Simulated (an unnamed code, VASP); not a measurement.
Zn4SeS3: VASP beside the unnamed code

```
CELL_PARAMETERS angstrom
3.91328 0.00012 -0.00039
0.00013 3.91339 -0.00011
-0.00288 -0.00165 10.97089
ATOMIC_POSITIONS crystal
Zn 0.49995 0.00014 0.87854
Zn 0.00000 0.49987 0.12146
Zn 0.49984 0.00021 0.36484
Zn 0.00006 0.49986 0.63516
Se 0.99998 0.99987 0.50000
S 0.00004 0.99989 0.00000
S 0.50004 0.50010 0.24305
S 0.50010 0.50006 0.75696
```

Change from the starting cell: cell x1, atoms moved at random (sigma 0.15 Å) and cell strained at random (1.5 %), then relaxed without symmetry.

Alike in both runs: functional PBE; k mesh 4 × 4 × 2; occupations gaussian, width 0.1 eV; no spin polarisation.

The unnamed code relaxed the structure, and its values are those at the end. VASP's run is a single point on that final structure, the one shown.

```csv
,VASP,unnamed code
version,VASP 6.6.1,unnamed code
potentials or method,"VASP PAW PBE potentials, release 64 (Zn, Se, S)","scalar-relativistic, plane waves, PAW"
plane-wave cutoff (eV),520,420
valence electrons in the cell,72,82
```

VASP gave:

- gap on the k mesh at the Fermi level (eV): 1.70
- least direct gap on the mesh (eV): 1.70
- pressure (GPa): 0.2
- rms of the force components (eV/Å): 0.004

Q: Which values does the unnamed code return?

A: gap on the k mesh at the Fermi level (eV): 1.70; least direct gap on the mesh (eV): 1.70; pressure (GPa): 0.0; rms of the force components (eV/Å): 0.003.

The functional is the same, so the differences come from potentials, cutoffs and numerics. VASP's potentials hold 72 valence electrons a cell and the unnamed code's 82, so a difference there can come from the potentials and not from the codes.

How long it took:

- unnamed code: 34 s of wall time on 4 threads of an Arm Neoverse V2, started by `dft run input.yaml --threads 4 --pin off --max-ram 8192MiB --backend cpu --events-out ev --progress --plain --runs-dir out`.

Each run was timed once on a shared host, so it is rough. The unnamed code's time covers its whole relaxation, of 6 steps. The unnamed code was a development build.
